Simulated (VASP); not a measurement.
Input of a VASP 6.6.1 run:

Contents of INCAR:

```
  PREC = Accurate
  ENCUT = 600
  EDIFF = 1E-6
  ISMEAR = 0
  SIGMA = 0.2
  LREAL = False
  LASPH = True
  NELM = 120
  ALGO = Normal
  ISIF = 2
  LWAVE = False
  LCHARG = False
  GGA = PE
  NBANDS = 16
  GGA_COMPAT = False
```

KPOINTS

```
Automatic mesh
0
Gamma
  6 6 4
```

File POSCAR:

```
AlSi2N
1.0
    2.7863161179      0.0000000000      0.0000000000
    0.0000000000      2.7863161179      0.0000000000
    0.0000000000      0.0000000000      7.0638041424
Al Si N
1 2 1
Direct
    0.5000000000      0.5000000000      0.5000000000
    0.5000000000      0.0000000000      0.1764295978
    0.0000000000      0.5000000000      0.8235704022
    0.0000000000      0.0000000000      0.0000000000
```

Potentials or basis: VASP PAW PBE potentials, release 64 (Al, Si, N).

Run with:

```sh
$ cat potpaw_PBE.64/Al/POTCAR potpaw_PBE.64/Si/POTCAR potpaw_PBE.64/N/POTCAR > POTCAR
$ mpirun -np 1 vasp_std > vasp.out
```

Q: What does it give for the band gap on the k mesh?

A: Zero (bands 8 and 9 overlap by 3.14 eV).

Q: Predict the pressure.

A: 0.0 GPa.

Stress tensor (GPa, compression positive):
```
-0.07  0.00  0.00
 0.00 -0.07  0.00
 0.00  0.00  0.04
```

Caveat: the k points lie up to 0.38 Å⁻¹ apart, too coarse for converged energies and pressures of a metal.

The PBE single point behind this (4 atoms in its input) took 35 s of wall time on one MPI rank of Intel Xeon 8259CL. The host was shared, so the time is rough.
